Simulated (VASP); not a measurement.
# NaI (F-43m) in VASP: settings compared

Aim: see how the results for NaI move with the level of theory and the settings. Levels: r2SCAN, PBE, HSE06, PBE0. Tasks: single point.

Program: VASP 6.6.1. These are calculated values, not measurements. Logs are shortened: lines on timing, memory, paths and dates and some standing lists are left out, and cuts for length are marked.

### 1 The cell of the first run

Symmetry: F-43m, No. 216, cubic system. The conventional cell has a = 7.086 Å, b = 7.086 Å, c = 7.086 Å, α = 90.00°, β = 90.00°, γ = 90.00°. Na (site symmetry -43m) has 4 I at 3.07 Å within 4.0 Å. Within 4.0 Å of I (site symmetry -43m) lie 4 Na at 3.07 Å.

### 2 Single point, r2SCAN

The input, POSCAR:

```
NaI
1.0
    0.0000000000      3.5431917333      3.5431917333
    3.5431917333      0.0000000000      3.5431917333
    3.5431917333      3.5431917333      0.0000000000
Na I
1 1
Direct
    0.0000000000      0.0000000000      0.0000000000
    0.2500000000      0.2500000000      0.2500000000
```

The input, INCAR.step1:

```
SYSTEM = NaI
  PREC = Accurate
  ENCUT = 520
  ISMEAR = 0
  SIGMA = 0.01
  LREAL = .FALSE.
  LASPH = .TRUE.
  NELM = 80
  NBANDS = 14
  GGA = PE
  ALGO = Normal
  EDIFF = 1E-4
  LWAVE = .TRUE.
  LCHARG = .FALSE.
```

The input, INCAR.step2:

```
SYSTEM = NaI
  PREC = Accurate
  ENCUT = 520
  EDIFF = 1E-6
  ISMEAR = 0
  SIGMA = 0.01
  LREAL = .FALSE.
  LASPH = .TRUE.
  NELM = 80
  ALGO = Normal
  ISIF = 2
  LWAVE = .FALSE.
  LCHARG = .FALSE.
  METAGGA = R2SCAN
  LMIXTAU = .TRUE.
  NBANDS = 14
  ISTART = 1
```

The input, KPOINTS:

```
Automatic mesh
0
G
  4 4 4
  0 0 0
```

Potentials or basis: VASP PAW PBE potentials, release 64 (Na_pv, I).

On the command line:

```sh
> cat potpaw_PBE.64/Na_pv/POTCAR potpaw_PBE.64/I/POTCAR > POTCAR
> cp INCAR.step1 INCAR
> mpirun -np 1 vasp_std > vasp.out
> cp INCAR.step2 INCAR
> mpirun -np 1 vasp_std > vasp.out
```

OUTCAR:

```text
SYSTEM = NaI
   PREC = Accurate
   ENCUT = 520
   EDIFF = 1E-6
   ISMEAR = 0
   LREAL = .FALSE.
   LASPH = .TRUE.
   NELM = 80
   ISIF = 2
   METAGGA = R2SCAN
   ISTART = 1

 ion  position               nearest neighbor table
   1  0.000  0.000  0.000-   2 3.07   2 3.07   2 3.07   2 3.07
   2  0.250  0.250  0.250-   1 3.07   1 3.07   1 3.07   1 3.07

  LATTYP: Found a face centered cubic cell.
 ALAT       =     7.0863834666

  Lattice vectors:

 A1 = (   0.0000000000,   3.5431917333,   3.5431917333)
 A2 = (   3.5431917333,   0.0000000000,   3.5431917333)
 A3 = (   3.5431917333,   3.5431917333,   0.0000000000)

Analysis of symmetry for initial positions (statically):
=====================================================================
 Subroutine PRICEL returns:
 Original cell was already a primitive cell.

 Routine SETGRP: Setting up the symmetry group for a
 face centered cubic supercell.

 Subroutine GETGRP returns: Found 24 space group operations
 (whereof 24 operations were pure point group operations)
 out of a pool of 48 trial point group operations.

The static configuration has the point symmetry T_d .

Analysis of symmetry for dynamics (positions and initial velocities):
=====================================================================
 Subroutine PRICEL returns:
 Original cell was already a primitive cell.

 Routine SETGRP: Setting up the symmetry group for a
 face centered cubic supercell.

 Subroutine GETGRP returns: Found 24 space group operations
 (whereof 24 operations were pure point group operations)
 out of a pool of 48 trial point group operations.

The dynamic configuration has the point symmetry T_d .

 Subroutine INISYM returns: Found 24 space group operations
 (whereof 24 operations are pure point group operations),
 and found     1 'primitive' translations

----------------------------------------------------------------------------------------

                                     Primitive cell

  volume of cell :      88.9639

  direct lattice vectors                    reciprocal lattice vectors
     0.000000000  3.543191733  3.543191733    -0.141115705  0.141115705  0.141115705
     3.543191733  0.000000000  3.543191733     0.141115705 -0.141115705  0.141115705
     3.543191733  3.543191733  0.000000000     0.141115705  0.141115705 -0.141115705

  length of vectors
     5.010829803  5.010829803  5.010829803     0.244419571  0.244419571  0.244419571

  position of ions in fractional coordinates (direct lattice)
     0.000000000  0.000000000  0.000000000
     0.250000000  0.250000000  0.250000000

  ion indices of the primitive-cell ions
   primitive index   ion index
                 1           1
                 2           2

----------------------------------------------------------------------------------------

 KPOINTS: Automatic mesh

Automatic generation of k-mesh.
 Grid dimensions read from file:
 generate k-points for:    4    4    4

 Generating k-lattice:

  Cartesian coordinates                     Fractional coordinates (reciprocal lattice)
    -0.035278926  0.035278926  0.035278926     0.250000000  0.000000000  0.000000000
     0.035278926 -0.035278926  0.035278926     0.000000000  0.250000000  0.000000000
     0.035278926  0.035278926 -0.035278926     0.000000000  0.000000000  0.250000000

  Length of vectors
     0.061104893  0.061104893  0.061104893

  Shift w.r.t. Gamma in fractional coordinates (k-lattice)
     0.000000000  0.000000000  0.000000000

 Subroutine IBZKPT returns following result:
 ===========================================

 Found      8 irreducible k-points:

 Following reciprocal coordinates:
            Coordinates               Weight
  0.000000  0.000000  0.000000      1.000000
  0.250000  0.000000  0.000000      8.000000
  0.500000  0.000000  0.000000      4.000000
  0.250000  0.250000  0.000000      6.000000
  0.500000  0.250000  0.000000     24.000000
 -0.250000  0.250000  0.000000     12.000000
  0.500000  0.500000  0.000000      3.000000
 -0.250000  0.500000  0.250000      6.000000
   k-points           NKPTS =      8   k-points in BZ     NKDIM =      8   number of bands    NBANDS=     14
   number of dos      NEDOS =    301   number of ions     NIONS =      2
   total plane-waves  NPLWV =  64000
   dimension x,y,z NGX =    40 NGY =   40 NGZ =   40
   dimension x,y,z NGXF=    80 NGYF=   80 NGZF=   80
   ions per type =               1   1
   NGX,Y,Z   is equivalent  to a cutoff of  13.27, 13.27, 13.27 a.u.
   NGXF,Y,Z  is equivalent  to a cutoff of  26.54, 26.54, 26.54 a.u.
 SYSTEM =  NaI
   PREC   = accura    normal or accurate (medium, high low for compatibility)
   ISTART =      1    job   : 0-new  1-cont  2-samecut
   ICHARG =      0    charge: 1-file 2-atom 10-const
   ISPIN  =      1    spin polarized calculation?
   LNONCOLLINEAR =      F non collinear calculations
   LSORBIT =      F    spin-orbit coupling
   LASPH  =      T    aspherical Exc in radial PAW
   ENCUT  =  520.0 eV  38.22 Ry    6.18 a.u.   9.32  9.32  9.32*2*pi/ulx,y,z
   NELM   =     80;   NELMIN=  2; NELMDL=  0     # of ELM steps
   EDIFF  = 0.1E-05   stopping-criterion for ELM
   LREAL  =      F    real-space projection
   EDIFFG = 0.1E-04   stopping-criterion for IOM
   NSW    =      0    number of steps for IOM
   IBRION =     -1    ionic relax: 0-MD 1-quasi-New 2-CG
   NFREE  =      0    steps in history (QN), initial steepest desc. (CG)
   ISIF   =      2    stress and relaxation
   ISYM   =      2    0-nonsym 1-usesym 2-fastsym
   POTIM  = 0.5000    time-step for ionic-motion
   TEBEG  =    0.0;   TEEND  =   0.0 temperature during run
   PSTRESS=    0.0 pullay stress
   NELECT =      14.0000    total number of electrons
   NUPDOWN=      -1.0000    fix difference up-down
   EMIN   =  10.00;   EMAX   =-10.00  energy-range for DOS
   EFERMI =   0.00;   METHOD = LEGACY
   ISMEAR =     0;   SIGMA  =   0.01  broadening in eV -4-tet -1-fermi 0-gaus
   EFERMI_NEDOS =   21; number of points for ismear=-14 and -15
   IALGO  =     38    algorithm
   IMIX   =      4    mixing-type and parameters
     AMIX     =   0.40;   BMIX     =  1.00
     AMIX_MAG =   1.60;   BMIX_MAG =  1.00
  volume/ion in A,a.u.               =      44.48       300.18
  Fermi-wavevector in a.u.,A,eV,Ry     =   0.883852  1.670238 10.628793  0.781194
  Thomas-Fermi vector in A             =   2.004674
   LORBIT       =      0    0 simple, 1 ext, 2 COOP (PROOUT), +10 PAW based schemes
   METAGGA = R2SCAN    functional components
   LHFCALC =     F    Hartree Fock is set to
   AEXX    =    0.0000 exact exchange contribution
   IVDW    =     0    specifies the selected vdW correction
   LEPSILON=     F    determine dielectric tensor
   LRPA    =     F    only Hartree local field effects (RPA)
 non-spin polarized calculation
 Gauss-broadening in eV      SIGMA  =   0.01
  energy-cutoff  :      520.00
  volume of cell :       88.96
 maximum number of plane-waves:      2421
 NGX is ok and might be reduce to    40

 number of electron      14.0000001 magnetization

 Free energy of the ion-electron system (eV)
  ---------------------------------------------------
  ext. energy  EPLUGINS =         0.00000000
  ---------------------------------------------------
  free energy    TOTEN  =       -30.91702159 eV

  energy without entropy =      -30.91702159  energy(sigma->0) =      -30.91702159

 E-fermi :  -1.3986     XC(G=0):  -6.8012

 val. band max:       -1.4598875517   @ k =   0.0000   0.0000   0.0000
 cond. band min:       2.9640320583   @ k =   0.0000   0.0000   0.0000
 fundamental gap:      4.4239196101
 Fermi energy:        -1.3985794923

 k-point     1 :       0.0000    0.0000    0.0000
  band No.  band energies     occupation
      1     -24.3445      2.00000
      2     -24.3442      2.00000
      3     -24.3442      2.00000
      4     -12.1956      2.00000
      5      -1.4599      2.00000
      6      -1.4599      2.00000
      7      -1.4599      2.00000
      8       2.9640      0.00000
      9       7.1065      0.00000
     10       7.1065      0.00000
     11       7.1067      0.00000
     12       8.8087      0.00000
     13       8.8087      0.00000
     14      10.4060      0.00000

 k-point     2 :       0.2500    0.0000    0.0000
  band No.  band energies     occupation
      1     -24.3456      2.00000
      2     -24.3446      2.00000
      3     -24.3444      2.00000
      4     -12.1279      2.00000
      5      -2.1489      2.00000
      6      -1.5274      2.00000
      7      -1.5274      2.00000
      8       4.0326      0.00000
      9       6.5744      0.00000
     10       7.1762      0.00000
     11       7.1763      0.00000
     12       8.5621      0.00000
     13       8.5621      0.00000
     14       9.5246      0.00000

 k-point     3 :       0.5000    0.0000    0.0000
  band No.  band energies     occupation
      1     -24.3469      2.00000
      2     -24.3448      2.00000
      3     -24.3445      2.00000
      4     -12.0580      2.00000
      5      -2.6758      2.00000
      6      -1.5917      2.00000
      7      -1.5917      2.00000
      8       4.6347      0.00000
      9       6.7254      0.00000
     10       6.7772      0.00000
     11       6.7773      0.00000
     12       9.8581      0.00000
     13      10.4374      0.00000
     14      10.4374      0.00000

 k-point     4 :       0.2500    0.2500    0.0000
  band No.  band energies     occupation
      1     -24.3457      2.00000
      2     -24.3448      2.00000
      3     -24.3446      2.00000
      4     -12.1057      2.00000
      5      -2.1217      2.00000
      6      -1.6685      2.00000
      7      -1.6685      2.00000
      8       4.2763      0.00000
      9       6.0320      0.00000
     10       6.8228      0.00000
     11       7.9907      0.00000
     12       7.9908      0.00000
     13       9.4730      0.00000
     14      11.8588      0.00000

 k-point     5 :       0.5000    0.2500    0.0000
  band No.  band energies     occupation
      1     -24.3467      2.00000
      2     -24.3451      2.00000
      3     -24.3449      2.00000
      4     -12.0359      2.00000
      5      -2.4751      2.00000
      6      -1.9422      2.00000
      7      -1.7305      2.00000
      8       4.8694      0.00000
      9       5.9250      0.00000
     10       6.8717      0.00000
     11       7.7922      0.00000
     12       9.1931      0.00000
     13      10.5840      0.00000
     14      11.1340      0.00000

 k-point     6 :      -0.2500    0.2500    0.0000
  band No.  band energies     occupation
      1     -24.3464      2.00000
      2     -24.3451      2.00000
      3     -24.3447      2.00000
      4     -12.0590      2.00000
      5      -2.3729      2.00000
      6      -1.9738      2.00000
      7      -1.5948      2.00000
      8       5.2821      0.00000
      9       5.8516      0.00000
     10       6.6035      0.00000
     11       7.4245      0.00000
     12       8.3881      0.00000
     13      10.3783      0.00000
     14      11.1464      0.00000

 k-point     7 :       0.5000    0.5000    0.0000
  band No.  band energies     occupation
      1     -24.3471      2.00000
      2     -24.3452      2.00000
      3     -24.3450      2.00000
      4     -12.0133      2.00000
      5      -2.5754      2.00000
      6      -1.8586      2.00000
      7      -1.8586      2.00000
      8       4.1103      0.00000
      9       5.3928      0.00000
     10       8.3842      0.00000
     11       9.7780      0.00000
     12       9.7781      0.00000
     13      10.7688      0.00000
     14      11.0275      0.00000

 k-point     8 :      -0.2500    0.5000    0.2500
  band No.  band energies     occupation
      1     -24.3469      2.00000
      2     -24.3454      2.00000
      3     -24.3451      2.00000
      4     -12.0128      2.00000
      5      -2.2946      2.00000
      6      -2.1994      2.00000
      7      -1.9105      2.00000
      8       4.9792      0.00000
      9       6.6524      0.00000
     10       6.6888      0.00000
     11       7.0850      0.00000
     12      10.1832      0.00000
     13      10.5941      0.00000
     14      11.0339      0.00000

------------------------ aborting loop because EDIFF is reached ----------------------------------------

  FORCE on cell =-STRESS in cart. coord.  units (eV):
  Direction    XX          YY          ZZ          XY          YZ          ZX
  --------------------------------------------------------------------------------------
  -------------------------------------------------------------------------------------
  Total       -0.0373277     -0.0373277     -0.0373277     -0.0000000     -0.0000000     -0.0000000
  in kB       -0.6722451     -0.6722451     -0.6722451     -0.0000000     -0.0000000     -0.0000000
  external PRESSURE =      -0.6722451 kB  Pullay stress =       0.0000000 kB

 VOLUME and BASIS-vectors are now :
 -----------------------------------------------------------------------------
  energy-cutoff  :      520.00
  volume of cell :       88.96
      direct lattice vectors                 reciprocal lattice vectors
     0.000000000  3.543191733  3.543191733    -0.141115705  0.141115705  0.141115705
     3.543191733  0.000000000  3.543191733     0.141115705 -0.141115705  0.141115705
     3.543191733  3.543191733  0.000000000     0.141115705  0.141115705 -0.141115705

 POSITION                                       TOTAL-FORCE (eV/Angst)
 -----------------------------------------------------------------------------------
      0.00000      0.00000      0.00000         0.000000      0.000000      0.000000
      1.77160      1.77160      1.77160        -0.000000     -0.000000     -0.000000
 -----------------------------------------------------------------------------------
    total drift:                               -0.000007     -0.000007     -0.000007

  FREE ENERGIE OF THE ION-ELECTRON SYSTEM (eV)
  ---------------------------------------------------
  free  energy   TOTEN  =       -30.9170215873 eV

  energy  without entropy=      -30.9170215873  energy(sigma->0) =      -30.91702159
```

It took 39 s on 1 thread of Intel Xeon 6975P-C (Granite Rapids), shared host; peak memory 0.25 GiB.

What came out:

```
Free energy            : -30.9170 eV
Pressure               : -0.1 GPa
Band gap on the k mesh : 4.42 eV
```

Caveat: the structure was generated, so it needn't be the stable form of NaI; the PAW data sets were made with another functional, which shifts forces and pressure a little; spin-orbit coupling is left out, which moves the levels of the heavy elements.

[end of part 1 of 2]
